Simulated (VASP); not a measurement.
# AcSi2 in VASP: a series of runs, part 2 of 2

VASP 6.6.1. Earlier steps stand in the parts before.

**4. Relaxation of shape and atoms at fixed volume, PBEsol**

This run uses another cell than the first one, of 22.73 Å³/atom.

File INCAR:

```
SYSTEM = AcSi2
PREC = Accurate ; ENCUT = 600
EDIFF = 1E-7 ; ISMEAR = 0
SIGMA = 0.05 ; LREAL = .False.
LASPH = .True. ; NELM = 100
ALGO = Normal ; ISIF = 4
LWAVE = .False. ; LCHARG = .False.
GGA = PS ; IBRION = 2
NSW = 60 ; EDIFFG = -0.01
```

File KPOINTS:

```
regular mesh
0
Gamma
  8 8 8
  0 0 0
```

File POSCAR:

```
AcSi2
1.0
    4.1440802683      0.0000000000      0.0000000000
   -2.0720401342      3.5888787877      0.0000000000
    0.0000000000      0.0000000000      4.5844426060
Ac Si
1 2
Direct
    0.0000000000      0.0000000000      0.0000000000
    0.3333333333      0.6666666667      0.5000000000
    0.6666666667      0.3333333333      0.5000000000
```

Potentials or basis: VASP PAW PBE potentials, release 64 (Ac, Si).

Command:

```
cat potpaw_PBE.64/Ac/POTCAR potpaw_PBE.64/Si/POTCAR > POTCAR
mpirun -np 1 vasp_std > vasp.out
```

OUTCAR:

```text
SYSTEM = AcSi2
   PREC = Accurate
   ENCUT = 600
   EDIFF = 1E-7
   ISMEAR = 0
   LREAL = .False.
   LASPH = .True.
   NELM = 100
   ISIF = 4
   GGA = PS
   IBRION = 2
   NSW = 60
   EDIFFG = -0.01

 ion  position               nearest neighbor table
   1  0.000  0.000  0.000-   2 3.31   3 3.31   2 3.31   3 3.31   3 3.31   3 3.31   2 3.31   2 3.31
                             3 3.31   3 3.31   2 3.31   2 3.31
   2  0.333  0.667  0.500-   3 2.39   3 2.39   3 2.39   1 3.31   1 3.31   1 3.31   1 3.31   1 3.31
                             1 3.31
   3  0.667  0.333  0.500-   2 2.39   2 2.39   2 2.39   1 3.31   1 3.31   1 3.31   1 3.31   1 3.31
                             1 3.31

  LATTYP: Found a hexagonal cell.
 ALAT       =     4.1440802683
 C/A-ratio  =     1.1062629846

  Lattice vectors:

 A1 = (   4.1440802683,   0.0000000000,   0.0000000000)
[... 279 lines left out ...]
      6       5.1736      2.00000
      7       5.1736      2.00000
      8       6.0510      2.00000
      9       6.5149      2.00000
     10       6.6698      2.00000
     11       9.2036      0.00000
     12       9.2036      0.00000
     13      11.6563      0.00000
[... 354 lines left out ...]
  band No.  band energies     occupation
      1     -26.7108      2.00000
      2      -7.0888      2.00000
      3      -6.8229      2.00000
      4      -6.4290      2.00000
      5      -1.4365      2.00000
      6       1.0738      2.00000
      7       4.4045      2.00000
      8       5.4322      2.00000
      9       6.3281      2.00000
     10       7.4292      2.00000
     11      10.4935      0.00000
     12      10.5729      0.00000
     13      12.1779      0.00000

 [... further k-points ...]

------------------------ aborting loop because EDIFF is reached ----------------------------------------

  FORCE on cell =-STRESS in cart. coord.  units (eV):
  Direction    XX          YY          ZZ          XY          YZ          ZX
  --------------------------------------------------------------------------------------
  -------------------------------------------------------------------------------------
  Total        0.1087312      0.1087312      0.1033774     -0.0000000      0.0000000      0.0000000
  in kB        2.5550013      2.5550013      2.4291969     -0.0000000      0.0000000      0.0000000
  external PRESSURE =       2.5130665 kB  Pullay stress =       0.0000000 kB
[... 18 lines left out ...]
  FREE ENERGIE OF THE ION-ELECTRON SYSTEM (eV)
  ---------------------------------------------------
  free  energy   TOTEN  =       -17.7837934464 eV

  energy  without entropy=      -17.7804175103  energy(sigma->0) =      -17.78210548

 reached required accuracy - stopping structural energy minimisation
```

Wall time 57 s (1 thread of Intel Xeon 6975P-C (Granite Rapids), shared host); peak memory 0.27 GiB.

What came out:

```
Free energy               : -17.7838 eV
Energy gained by relaxing : 0.2 meV/atom
Ionic steps               : 3
Pressure after relaxing   : 0.3 GPa
Band gap on the k mesh    : zero (an odd number of electrons rules out a gap without spin polarisation)
```

The path:
```
step  energy change (eV)  largest force (eV/Å)  pressure (GPa)  volume (Å³)
   1              0.0000                0.0000            0.23        68.18
   2             -0.0004                0.0000            0.24        68.18
   3             -0.0005                0.0000            0.25        68.18
```

Final structure:
```cif
data_structure
_symmetry_space_group_name_H-M 'P 1'
_symmetry_Int_Tables_number 1
_cell_length_a 4.1527
_cell_length_b 4.1527
_cell_length_c 4.5654
_cell_angle_alpha 90.000
_cell_angle_beta 90.000
_cell_angle_gamma 120.000
_cell_volume 68.18
loop_
_atom_site_label
_atom_site_type_symbol
_atom_site_fract_x
_atom_site_fract_y
_atom_site_fract_z
_atom_site_occupancy
Ac1 Ac 0.00000 0.00000 0.00000 1
Si1 Si 0.33333 0.66667 0.50000 1
Si2 Si 0.66667 0.33333 0.50000 1
```

Levels at points of the mesh, in eV from the Fermi level:
```csv
k point,band 7,band 8,band 9,band 10,band 11,band 12,band 13
"(0.00, 0.00, 0.00)",-2.98,-2.11,-1.64,-1.49,1.05,1.05,3.50
"(0.50, 0.00, 0.00)",-3.43,-3.06,-2.37,-0.02,1.78,1.85,2.90
"(0.00, 0.00, 0.50)",-2.59,-2.59,-0.76,-0.51,-0.51,1.08,1.08
"(0.50, 0.00, 0.50)",-4.23,-3.01,-1.41,-0.17,3.29,3.98,4.69
```

Caveat: the PAW data sets were made with another functional, which shifts forces and pressure a little; spin-orbit coupling is left out, which moves the levels of the heavy elements; an odd number of electrons without spin polarisation forces a metal; a magnetic or distorted state may lie lower.

**5. Single point, PBEsol**

This run uses another cell than the first one, of 26.30 Å³/atom.

File INCAR:

```
SYSTEM = AcSi2
PREC = Accurate ; ENCUT = 520
EDIFF = 1E-6 ; ISMEAR = 0
SIGMA = 0.05 ; LREAL = .FALSE.
LASPH = .TRUE. ; NELM = 100
ALGO = Fast ; ISIF = 2
LWAVE = .FALSE. ; LCHARG = .FALSE.
GGA = PS ; NBANDS = 16
```

File KPOINTS:

```
Automatic mesh
0
G
  6 6 4
  0 0 0
```

File POSCAR:

```
AcSi2
1.0
    4.3818021535      0.0000000000      0.0000000000
   -2.1909010768      3.7947519793      0.0000000000
    0.0000000000      0.0000000000      4.7444491403
Ac Si
1 2
Direct
    0.0000000000      0.0000000000      0.0000000000
    0.3333333333      0.6666666667      0.5000000000
    0.6666666667      0.3333333333      0.5000000000
```

Command:

```
cat potpaw_PBE.64/Ac/POTCAR potpaw_PBE.64/Si/POTCAR > POTCAR
mpirun -np 1 vasp_std > vasp.out
```

Run time: 23 s. Hardware: 1 thread of Intel Xeon 6975P-C (Granite Rapids), shared host; peak memory 0.22 GiB.

The run converged. Its results:

* Free energy: -17.5043 eV
* Pressure: -8.0 GPa
* Band gap on the k mesh: zero (an odd number of electrons rules out a gap without spin polarisation)

Stress tensor (GPa, compression positive):
```
-7.84  0.00  0.00
 0.00 -7.84  0.00
 0.00  0.00 -8.30
```

Levels at points of the mesh, in eV from the Fermi level:
```
           k point  band 8  band 9  band 10  band 11  band 12  band 13
(0.00, 0.00, 0.00)   -2.25   -2.12    -1.41     0.97     0.97     3.03
(0.50, 0.00, 0.00)   -2.65   -2.18    -0.02     1.30     1.75     2.54
(0.00, 0.00, 0.50)   -2.39   -1.80    -0.44    -0.44     1.00     1.00
(0.50, 0.00, 0.50)   -2.73   -1.69    -0.41     2.92     3.65     4.06
```

Caveat: the cell stands under tension; the PAW data sets were made with another functional, which shifts forces and pressure a little; spin-orbit coupling is left out, which moves the levels of the heavy elements; an odd number of electrons without spin polarisation forces a metal; a magnetic or distorted state may lie lower.

**6. Single point, PBEsol (atom 1 (Ac) moved 0.02 Å along x)**

File INCAR:

```
SYSTEM = AcSi2
PREC = Accurate
ENCUT = 520
EDIFF = 1E-7
ISMEAR = 0
SIGMA = 0.05
LREAL = .False.
LASPH = .True.
NELM = 100
ALGO = Fast
ISIF = 2
LWAVE = .False.
LCHARG = .False.
GGA = PS
NBANDS = 16
```

File KPOINTS:

```
Automatic mesh
0
Gamma
  8 8 8
  0 0 0
```

File POSCAR:

```
AcSi2
1.0
    4.1530903360      0.0000000000      0.0000000000
   -2.0765451680      3.5966817352      0.0000000000
    0.0000000000      0.0000000000      4.5755069047
Ac Si
1 2
Direct
    0.0048156911      0.0000000000      0.0000000000
    0.3333333333      0.6666666667      0.5000000000
    0.6666666667      0.3333333333      0.5000000000
```

Potentials or basis: VASP PAW PBE potentials, release 64 (Ac, Si).

Command:

```
cat potpaw_PBE.64/Ac/POTCAR potpaw_PBE.64/Si/POTCAR > POTCAR
mpirun -np 1 vasp_std > vasp.out
```

OUTCAR:

```text
SYSTEM = AcSi2
   PREC = Accurate
   ENCUT = 520
   EDIFF = 1E-7
   ISMEAR = 0
   LREAL = .False.
   LASPH = .True.
   NELM = 100
   ISIF = 2
   GGA = PS

 ion  position               nearest neighbor table
   1  0.005  0.000  0.000-   2 3.30   2 3.30   3 3.30   3 3.30   3 3.31   3 3.31   2 3.31   2 3.31
                             3 3.33   3 3.33   2 3.33   2 3.33
   2  0.333  0.667  0.500-   3 2.40   3 2.40   3 2.40   1 3.30   1 3.30   1 3.31   1 3.31   1 3.33
                             1 3.33
   3  0.667  0.333  0.500-   2 2.40   2 2.40   2 2.40   1 3.30   1 3.30   1 3.31   1 3.31   1 3.33
                             1 3.33

  LATTYP: Found a hexagonal cell.
 ALAT       =     4.1530903360
 C/A-ratio  =     1.1017113847

  Lattice vectors:

 A1 = (   4.1530903360,   0.0000000000,   0.0000000000)
 A2 = (  -2.0765451680,   3.5966817352,   0.0000000000)
 A3 = (   0.0000000000,   0.0000000000,   4.5755069047)

Analysis of symmetry for initial positions (statically):
=====================================================================
 Subroutine PRICEL returns:
 Original cell was already a primitive cell.

 Routine SETGRP: Setting up the symmetry group for a
 hexagonal supercell.

[... 173 lines left out ...]
 fundamental gap:      0.0382629656
 Fermi energy:         8.1359726859

 k-point     1 :       0.0000    0.0000    0.0000
  band No.  band energies     occupation
      1     -26.7832      2.00000
      2      -6.7921      2.00000
      3      -6.3046      2.00000
      4      -6.3046      2.00000
      5      -3.3376      2.00000
      6       5.1620      2.00000
[... 433 lines left out ...]
      3      -6.4719      2.00000
      4      -6.3308      2.00000
      5      -2.8570      2.00000
      6       3.9796      2.00000
[... 8 lines left out ...]
     15      11.7615      0.00000
     16      11.9116      0.00000

 [... further k-points ...]

------------------------ aborting loop because EDIFF is reached ----------------------------------------

  FORCE on cell =-STRESS in cart. coord.  units (eV):
  Direction    XX          YY          ZZ          XY          YZ          ZX
  --------------------------------------------------------------------------------------
  -------------------------------------------------------------------------------------
  Total        0.0504099      0.0467377     -0.0359344      0.0000000      0.0000000      0.0000000
  in kB        1.1817168      1.0956327     -0.8423812      0.0000000      0.0000000      0.0000000
  external PRESSURE =       0.4783228 kB  Pullay stress =       0.0000000 kB

 VOLUME and BASIS-vectors are now :
 -----------------------------------------------------------------------------
  energy-cutoff  :      520.00
  volume of cell :       68.35
      direct lattice vectors                 reciprocal lattice vectors
     4.153090336  0.000000000  0.000000000     0.240784553  0.139017026  0.000000000
    -2.076545168  3.596681735  0.000000000     0.000000000  0.278034053  0.000000000
     0.000000000  0.000000000  4.575506905     0.000000000  0.000000000  0.218555019

 POSITION                                       TOTAL-FORCE (eV/Angst)
 -----------------------------------------------------------------------------------
      0.02000      0.00000      0.00000        -0.076067      0.000000      0.000000
     -0.00000      2.39779      2.28775         0.038033     -0.000531      0.000000
      2.07655      1.19889      2.28775         0.038033      0.000531      0.000000
 -----------------------------------------------------------------------------------
    total drift:                                0.000199     -0.000000      0.000000

  FREE ENERGIE OF THE ION-ELECTRON SYSTEM (eV)
  ---------------------------------------------------
  free  energy   TOTEN  =       -17.7832116144 eV

  energy  without entropy=      -17.7799260605  energy(sigma->0) =      -17.78156884
```

OSZICAR:

```text
N       E                     dE             d eps       ncg     rms          rms(c)
DAV:   1     0.119210606907E+03    0.11921E+03   -0.72143E+03  3360   0.102E+03
DAV:   2    -0.413748756654E+01   -0.12335E+03   -0.11987E+03  3568   0.236E+02
DAV:   3    -0.171321673674E+02   -0.12995E+02   -0.12612E+02  5096   0.759E+01
[... 14 lines left out ...]
RMM:  18    -0.177832103693E+02   -0.95346E-06   -0.11663E-05  5492   0.118E-02    0.329E-03
RMM:  19    -0.177832109987E+02   -0.62948E-06   -0.62184E-06  4687   0.858E-03    0.261E-03
RMM:  20    -0.177832113160E+02   -0.31723E-06   -0.31216E-06  4336   0.656E-03    0.127E-03
RMM:  21    -0.177832115185E+02   -0.20255E-06   -0.17327E-06  4139   0.513E-03    0.136E-03
RMM:  22    -0.177832116144E+02   -0.95885E-07   -0.96971E-07  3798   0.421E-03
   1 F= -.17783212E+02 E0= -.17781569E+02  d E =-.328555E-02
```

It took 86 s on 1 thread of Intel Xeon 6975P-C (Granite Rapids), shared host; peak memory 0.29 GiB.

What came out:

```
Free energy            : -17.7832 eV
Pressure               : 0.0 GPa
Largest force          : 0.076 eV/Å
Band gap on the k mesh : zero (an odd number of electrons rules out a gap without spin polarisation)
```

Forces on the atoms (eV/Å):
```
Ac  -0.076  0.000  0.000
Si   0.038 -0.001  0.000
Si   0.038  0.001  0.000
```

Caveat: the cell differs from its parent crystal (atom 1 (Ac) moved 0.02 Å along x); the PAW data sets were made with another functional, which shifts forces and pressure a little; spin-orbit coupling is left out, which moves the levels of the heavy elements; an odd number of electrons without spin polarisation forces a metal; a magnetic or distorted state may lie lower.

**7. Overview**

| task | cell | k mesh | cutoff (eV) | gap on the mesh (eV) | pressure (GPa) |
| --- | --- | --- | --- | --- | --- |
| single point | a = 4.153, b = 4.153, c = 4.576 Å, angles 90.0, 90.0, 120.0°, 3 atoms, atomic positions A | 8 × 8 × 8 | 520 | none | 0.0 |
| single point | a = 4.150, b = 4.150, c = 4.572 Å, angles 90.0, 90.0, 120.0°, 3 atoms, atomic positions A | 8 × 8 × 8 | 520 | none | 0.2 |
| relaxation of shape and atoms at fixed volume | relaxed from a = 4.144, b = 4.144, c = 4.584 Å, angles 90.0, 90.0, 120.0°, 3 atoms, atomic positions A | 8 × 8 × 8 | 600 | none | 0.3 |
| single point | a = 4.382, b = 4.382, c = 4.744 Å, angles 90.0, 90.0, 120.0°, 3 atoms, atomic positions A | 6 × 6 × 4 | 520 | none | -8.0 |
| single point | a = 4.153, b = 4.153, c = 4.576 Å, angles 90.0, 90.0, 120.0°, 3 atoms, atomic positions B | 8 × 8 × 8 | 520 | none | 0.0 |

Alike in all rows: level PBEsol; potentials or basis VASP PAW PBE potentials, release 64 (Ac, Si); no spin polarisation; smearing gaussian 0.05 eV.

Caveats: the PAW data sets were made with another functional, which shifts forces and pressure a little; spin-orbit coupling is left out, which moves the levels of the heavy elements; an odd number of electrons without spin polarisation forces a metal; a magnetic or distorted state may lie lower; the cell stands under tension (at least some runs).

Absolute energies hang on the potentials; compare differences alone.

The gap in the log of VASP goes by the Fermi energy; the results here count the filled bands.